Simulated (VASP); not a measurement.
## InAs: single point with PBEsol

InAs:

```
CELL_PARAMETERS angstrom
0.00000 3.05356 3.05356
3.05356 0.00000 3.05356
3.05356 3.05356 0.00000
ATOMIC_POSITIONS crystal
In 0.00000 0.00000 0.00000
As 0.25000 0.25000 0.25000
```

```json
{
  "Program": "VASP 6.6.1",
  "Task": "single point",
  "Functional": "PBEsol",
  "Potentials or basis": "VASP PAW PBE potentials, release 64 (In_d, As)",
  "Cutoff": "500 eV",
  "k mesh": "6 × 6 × 6",
  "Occupations": "gaussian, width 0.1 eV",
  "Spin": "no spin polarisation"
}
```

| Property | Result |
| --- | --- |
| Pressure | -0.4 GPa |
| Band gap on the k mesh | zero (filled and empty bands touch) |

Levels at points of the mesh, in eV from the Fermi level:
```tsv
k point	band 5	band 6	band 7	band 8	band 9	band 10	band 11	band 12	band 13	band 14
(0.00, 0.00, 0.00)	-14.20	-11.73	-0.47	-0.03	-0.03	-0.03	3.81	3.81	3.81	7.19
(0.50, 0.00, 0.00)	-14.19	-10.34	-5.70	-0.99	-0.99	0.78	4.57	4.57	6.64	8.72
(0.50, 0.50, 0.00)	-14.18	-9.82	-5.79	-2.28	-2.28	1.45	1.94	8.86	8.98	8.98
```

Run time: 6.8 s on 1 thread of Intel Xeon 8481C (shared host), peak memory 0.18 GiB.

Caveat: semilocal functionals underestimate gaps, and a narrow one can read as zero; the PAW data sets were made with another functional, which shifts forces and pressure a little; spin-orbit coupling is left out, which moves the levels of the heavy elements.
